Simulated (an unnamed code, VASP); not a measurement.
One calculation of Hf7AlO16, two programs

```
CELL_PARAMETERS angstrom
-0.85866 5.18570 5.21387
4.25934 0.00000 5.21387
5.11800 5.18570 0.00000
ATOMIC_POSITIONS crystal
Al 0.96745 0.20429 0.05022
Hf 0.48999 0.72159 0.55391
Hf 0.05568 0.23557 0.48433
Hf 0.56117 0.72934 0.98670
Hf 0.52305 0.27434 0.43841
Hf 0.01113 0.77259 0.95137
Hf 0.43961 0.26805 0.01001
Hf 0.95351 0.76333 0.50630
O 0.39924 0.07851 0.36739
O 0.90227 0.55504 0.89511
O 0.87358 0.17464 0.36456
O 0.36643 0.66516 0.88499
O 0.12493 0.43353 0.15563
O 0.61889 0.91437 0.63807
O 0.63823 0.33995 0.10024
O 0.12976 0.84506 0.60952
O 0.27561 0.06586 0.02261
O 0.80543 0.54224 0.52790
O 0.01792 0.13115 0.81128
O 0.51344 0.63516 0.30397
O 0.19958 0.45269 0.48160
O 0.69003 0.95449 0.97694
O 0.48272 0.36887 0.69132
O 0.96578 0.88203 0.19553
```

Alike in both runs: functional PBE; k mesh 3 × 3 × 3; occupations fermi-dirac, width 0.01 eV; collinear spin.

The unnamed code relaxed the structure, and its values are those at the end. VASP's run is a single point on that final structure, the one shown.

```csv
,VASP,unnamed code
version,VASP 6.6.1,unnamed code
potentials or method,"VASP PAW PBE potentials, release 64 (Al, Hf_pv, O)","plane-wave PAW, scalar-relativistic"
plane-wave cutoff (eV),520,420
valence electrons in the cell,169,281
```

The unnamed code gave:

| Quantity | Value |
| --- | --- |
| pressure (GPa) | 1.0 |
| rms of the force components (eV/Å) | 0.004 |
| net moment per atom (μB) | 0.04 |
| size of the moment on the site where the two differ most (μB) | 0.29 |

Task: Estimate VASP's values.

Result: Pressure (GPa): -1.7; rms of the force components (eV/Å): 0.048; net moment per atom (μB): 0.04; size of the moment on the site where the two differ most (μB): 0.27.

Site moments also hang on the region over which each program counts them. VASP's potentials hold 169 valence electrons a cell and the unnamed code's 281, so a difference there can come from the potentials and not from the codes. The unnamed code's warnings: stress scf threshold loose.

The k mesh is coarse, so the values compare programs but aren't converged. Spin-orbit coupling is off throughout.

How long it took:

- unnamed code: 22 min of wall time on 4 threads of an Arm Neoverse N1, started by `dft run input.yaml --threads 4 --pin off --max-ram 10240MiB --backend cpu --events-out ev --progress --plain --runs-dir out`.

Each time is that of a single run on a shared host, so it is rough. The unnamed code's time covers its whole relaxation, of 10 steps. The unnamed code was a development build.
